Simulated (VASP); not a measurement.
# NbIn2Se3 (P6/mmm) in VASP: notebook, part 2 of 2

VASP 6.6.1. The steps go on from the part before.

### Step 3. Single point, PBE, collinear spin

This run uses another cell than the first one, of 28.63 Å³/atom.

INCAR reads:

```
SYSTEM = NbIn2Se3
PREC     = Accurate       ! precision mode
ENCUT    = 520            ! plane-wave cutoff, eV
EDIFF    = 1E-6           ! SCF threshold, eV
ISMEAR   = 0              ! smearing method
SIGMA    = 0.1            ! smearing width, eV
LREAL    = .FALSE.        ! projectors in reciprocal space
LASPH    = .TRUE.         ! aspherical terms in the spheres
NELM     = 150            ! most SCF steps
ALGO     = Normal         ! electronic algorithm
ISIF     = 2              ! what is computed and relaxed
LWAVE    = .FALSE.        ! write WAVECAR
LCHARG   = .FALSE.        ! write CHGCAR
ISPIN    = 2              ! spin polarisation
MAGMOM   = 3.59 0.01 0.01 -0.05 -0.05 -0.05 ! initial moments
LORBIT   = 11             ! projections on sites
LMAXMIX  = 4              ! l up to which the mixer works
GGA      = PE             ! functional
NBANDS   = 42             ! bands
```

KPOINTS reads:

```
regular mesh
0
G
  3 3 4
  0 0 0
```

POSCAR reads:

```
NbIn2Se3
1.0
    7.3176330497      0.0000000000      0.0000000000
   -3.6588165248      6.3372561166      0.0000000000
    0.0000000000      0.0000000000      3.7043677041
Nb In Se
1 2 3
Direct
    0.0000000000      0.0000000000      0.0000000000
    0.3333333333      0.6666666667      0.0000000000
    0.6666666667      0.3333333333      0.0000000000
    0.5000000000      0.0000000000      0.5000000000
    0.0000000000      0.5000000000      0.5000000000
    0.5000000000      0.5000000000      0.5000000000
```

Potentials or basis: VASP PAW PBE potentials, release 64 (Nb_sv, In_d, Se).

On the command line:

```bash
cat potpaw_PBE.64/Nb_sv/POTCAR potpaw_PBE.64/In_d/POTCAR potpaw_PBE.64/Se/POTCAR > POTCAR
mpirun -np 1 vasp_std > vasp.out
```

It took 3.9 min on 1 thread of Intel Xeon (Emerald Rapids), shared host; peak memory 0.38 GiB.

The run converged. Its results:

* Free energy: -22.1259 eV
* Pressure: -0.2 GPa
* Net moment: 3.83 μB per cell
* Site moments: Nb +2.60; In +0.01; Se -0.04 μB
* Valence electrons inside the program's atomic spheres: Nb 10.58; In 11.28; Se 3.81

Levels at points of the mesh, in eV from the Fermi level:
Spin up:
```
           k point  band 27  band 28  band 29  band 30  band 31  band 32  band 33  band 34
(0.00, 0.00, 0.00)    -0.62    -0.62    -0.60    -0.53    -0.53     0.14     0.14     3.09
(0.00, 0.00, 0.50)    -0.20    -0.20    -0.17    -0.09     0.07     0.07     1.18     1.18
```
Spin down:
```
           k point  band 23  band 24  band 25  band 26  band 27  band 28  band 29  band 30  band 31  band 32
(0.00, 0.00, 0.00)    -1.18    -1.18    -0.80    -0.55    -0.55    -0.45     1.41     1.41     1.45     2.39
(0.00, 0.00, 0.50)    -2.59    -2.59    -0.47    -0.47    -0.29     1.53     1.53     1.77     1.77     2.17
```

Caveat: the k points lie up to 0.42 Å⁻¹ apart; spin-orbit coupling is left out, which moves the levels of the heavy elements.

### Step 4. Single point, PBE, collinear spin

This run uses another cell than the first one, of 28.24 Å³/atom.

INCAR reads:

```
SYSTEM = NbIn2Se3
ALGO = Normal
EDIFF = 1E-7
ENCUT = 520
GGA = PE
ISIF = 2
ISMEAR = 0
ISPIN = 2
LASPH = .TRUE.
LCHARG = .TRUE.
LELF = .TRUE.
LMAXMIX = 4
LORBIT = 11
LREAL = .FALSE.
LVHAR = .TRUE.
LWAVE = .FALSE.
MAGMOM = 3.59 0 0 0 0 0
NBANDS = 42
NELM = 150
PREC = Accurate
SIGMA = 0.1
```

KPOINTS reads:

```
k-points
0
G
  3 3 6
  0 0 0
```

Changes to POSCAR since step 3:

```diff
@@ -2,5 +2,5 @@
 1.0
-    7.3176330497      0.0000000000      0.0000000000
-   -3.6588165248      6.3372561166      0.0000000000
-    0.0000000000      0.0000000000      3.7043677041
+    7.2771817995      0.0000000000      0.0000000000
+   -3.6385908997      6.3022243064      0.0000000000
+    0.0000000000      0.0000000000      3.6940037394
 Nb In Se
```

Potentials or basis: VASP PAW PBE potentials, release 64 (Nb_sv, In_d, Se).

On the command line:

```bash
cat potpaw_PBE.64/Nb_sv/POTCAR potpaw_PBE.64/In_d/POTCAR potpaw_PBE.64/Se/POTCAR > POTCAR
mpirun -np 1 vasp_std > vasp.out
```

OUTCAR:

```text
SYSTEM = NbIn2Se3
   EDIFF = 1E-7
   ENCUT = 520
   GGA = PE
   ISIF = 2
   ISMEAR = 0
   ISPIN = 2
   LASPH = .TRUE.
   LORBIT = 11
   LREAL = .FALSE.
   NELM = 150
   PREC = Accurate

 ion  position               nearest neighbor table
   1  0.000  0.000  0.000-
   2  0.333  0.667  0.000-   5 2.80   5 2.80   4 2.80   4 2.80   6 2.80   6 2.80
   3  0.667  0.333  0.000-   5 2.80   5 2.80   4 2.80   4 2.80   6 2.80   6 2.80
   4  0.500  0.000  0.500-   2 2.80   3 2.80   2 2.80   3 2.80
   5  0.000  0.500  0.500-   2 2.80   3 2.80   2 2.80   3 2.80
   6  0.500  0.500  0.500-   2 2.80   3 2.80   2 2.80   3 2.80

  LATTYP: Found a hexagonal cell.
 ALAT       =     7.2771817995
 C/A-ratio  =     0.5076146015

  Lattice vectors:

 A1 = (   7.2771817995,   0.0000000000,   0.0000000000)
[... 1253 lines left out ...]
      0.00000      0.00000      0.00000        -0.000000      0.000000     -0.000000
     -0.00000      4.20148      0.00000        -0.000000      0.000000      0.000000
      3.63859      2.10074      0.00000         0.000000     -0.000000     -0.000000
      3.63859      0.00000      1.84700        -0.000000      0.000000     -0.000000
     -1.81930      3.15111      1.84700        -0.000000      0.000000     -0.000000
      1.81930      3.15111      1.84700        -0.000000      0.000000     -0.000000
 -----------------------------------------------------------------------------------
    total drift:                               -0.000000      0.000000     -0.000000

  FREE ENERGIE OF THE ION-ELECTRON SYSTEM (eV)
  ---------------------------------------------------
  free  energy   TOTEN  =       -22.2750590294 eV

  energy  without entropy=      -22.2445978937  energy(sigma->0) =      -22.25982846

 total charge

# of ion       s       p       d       tot
------------------------------------------
    1        2.088   5.877   2.606  10.571
    2        0.871   0.526   9.908  11.305
    3        0.871   0.526   9.908  11.305
    4        1.479   2.307   0.027   3.813
    5        1.479   2.307   0.027   3.813
    6        1.479   2.307   0.027   3.813
--------------------------------------------------
tot          8.267  13.851  22.502  44.620

 magnetization (x)

# of ion       s       p       d       tot
------------------------------------------
    1        0.065   0.020   2.488   2.572
    2        0.000   0.005   0.002   0.007
    3        0.000   0.005   0.002   0.007
    4        0.002  -0.050   0.002  -0.046
    5        0.002  -0.050   0.002  -0.046
    6        0.002  -0.050   0.002  -0.046
--------------------------------------------------
tot          0.073  -0.122   2.496   2.448
```

Run time: 5.8 min. Hardware: 1 thread of Intel Xeon (Emerald Rapids), shared host; peak memory 0.41 GiB.

What came out:

| Quantity | Value |
| --- | --- |
| Free energy | -22.2751 eV |
| Pressure | 0.0 GPa |
| Net moment | 3.71 μB per cell |
| Site moments | Nb +2.57; In +0.01; Se -0.05 μB |
| Valence electrons inside the program's atomic spheres | Nb 10.57; In 11.30; Se 3.81 |

Levels at points of the mesh, in eV from the Fermi level:
Spin up:
| k point | band 26 | band 27 | band 28 | band 29 | band 30 | band 31 | band 32 | band 33 | band 34 | band 35 |
| --- | --- | --- | --- | --- | --- | --- | --- | --- | --- | --- |
| (0.00, 0.00, 0.00) | -0.66 | -0.61 | -0.61 | -0.58 | -0.48 | -0.48 | 0.18 | 0.18 | 3.19 | 3.19 |
| (0.00, 0.00, 0.50) | -0.66 | -0.18 | -0.18 | -0.13 | -0.08 | 0.12 | 0.12 | 1.22 | 1.22 | 1.25 |
Spin down:
| k point | band 23 | band 24 | band 25 | band 26 | band 27 | band 28 | band 29 | band 30 | band 31 | band 32 |
| --- | --- | --- | --- | --- | --- | --- | --- | --- | --- | --- |
| (0.00, 0.00, 0.00) | -1.14 | -1.14 | -0.78 | -0.52 | -0.51 | -0.51 | 1.43 | 1.43 | 1.47 | 2.36 |
| (0.00, 0.00, 0.50) | -2.61 | -2.61 | -0.42 | -0.42 | -0.27 | 1.57 | 1.57 | 1.74 | 1.74 | 2.22 |

Caveat: spin-orbit coupling is left out, which moves the levels of the heavy elements.

### Step 5. The runs side by side

| cell | k mesh | gap on the mesh (eV) | pressure (GPa) | moment (μB) |
| --- | --- | --- | --- | --- |
| a = 6.300, b = 6.300, c = 4.266 Å, angles 90.0, 90.0, 120.0°, 6 atoms | 3 × 3 × 4 | none | 5.2 | 4.13 |
| a = 7.318, b = 7.318, c = 3.704 Å, angles 90.0, 90.0, 120.0°, 6 atoms | 3 × 3 × 4 | none | -0.2 | 3.83 |
| a = 7.277, b = 7.277, c = 3.694 Å, angles 90.0, 90.0, 120.0°, 6 atoms | 3 × 3 × 6 | none | 0.0 | 3.71 |

Alike in all rows: task single point; level PBE; potentials or basis VASP PAW PBE potentials, release 64 (Nb_sv, In_d, Se); spin collinear; cutoff (eV) 520; smearing gaussian 0.1 eV.

Caveats: some runs use coarse meshes; spin-orbit coupling is left out, which moves the levels of the heavy elements.

Absolute energies hang on the potentials; compare differences alone.
